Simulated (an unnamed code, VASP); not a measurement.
**One calculation of WC, two programs**

Contents of INCAR:

```
SYSTEM = WC
PREC = Accurate
ENCUT = 600
EDIFF = 1E-6
ISMEAR = 0
SIGMA = 0.1
LREAL = .False.
LASPH = .True.
NELM = 60
ALGO = Normal
ISIF = 3
LWAVE = .False.
LCHARG = .False.
GGA = PE
IBRION = 2
NSW = 100
EDIFFG = -0.005
```

Contents of KPOINTS:

```
regular mesh
0
Gamma
  18 18 14
  0 0 0
```

POSCAR

```
WC
1.0
    2.9225169294      0.0000000000      0.0000000000
   -1.4612584647      2.5309739039      0.0000000000
    0.0000000000      0.0000000000      2.8461543306
W C
1 1
Direct
    0.0000000000      0.0000000000      0.0000000000
    0.6666666667      0.3333333333      0.5000000000
```

Input for the unnamed code:

```yaml
crystal:
  lattice:
    - [2.9225169294, 0.0, 0.0]
    - [-1.4612584647, 2.5309739039, 0.0]
    - [0.0, 0.0, 2.8461543306]
  atoms:
    - { symbol: W, position: [0.0, 0.0, 0.0] }
    - { symbol: C, position: [0.6666666667, 0.3333333333, 0.5] }
basis:
  ecutwfc: 420
kpoints:
  mp_grid: { grid: [18, 18, 14] }
hamiltonian:
  xc: pbe
scf:
  occupations: { method: gaussian, width: 0.1 }
output:
  forces: true
  stress: true
  eigenvalues: true
relax:
  adjacent_minimum: "off"
  f_tol: 0.005
  max_steps: 80
  cell: { stress_tol: 0.05 }
```

Alike in both runs: task relaxation of cell and atoms; functional PBE; k mesh 18 × 18 × 14; occupations gaussian, width 0.1 eV; no spin polarisation.

|  | VASP | unnamed code |
| --- | --- | --- |
| version | VASP 6.6.1 | unnamed code |
| potentials or method | VASP PAW PBE potentials, release 64 (W_sv, C) | scalar-relativistic, plane waves, PAW |
| plane-wave cutoff (eV) | 600 | 420 |
| valence electrons in the cell | 18 | 18 |

|  | VASP | unnamed code | unnamed code less VASP |
| --- | --- | --- | --- |
| gap on the k mesh at the Fermi level, each at its own relaxed structure (eV) | none | none | - |
| relaxed volume (Å³/atom) | 10.55 | 10.52 | -0.027 |
| relaxed length of the cell vector where the two differ most in proportion (Å) | 2.849 | 2.847 | -0.0024 |

A gap of «none» marks a metal or a gap that the smearing closes.

Neither program's run includes spin-orbit coupling.

Time and hardware:

- unnamed code: 9.9 s of wall time on 4 threads of an Arm Neoverse V1, started by `dft run input.yaml --threads 4 --pin off --max-ram 9216MiB --backend cpu --events-out ev --progress --plain --runs-dir out`.

Each run was timed once on a host shared with other jobs, which can slow it. The unnamed code's time covers its whole relaxation, of 4 steps. The unnamed code was a development build. These times show the scale of the cost.
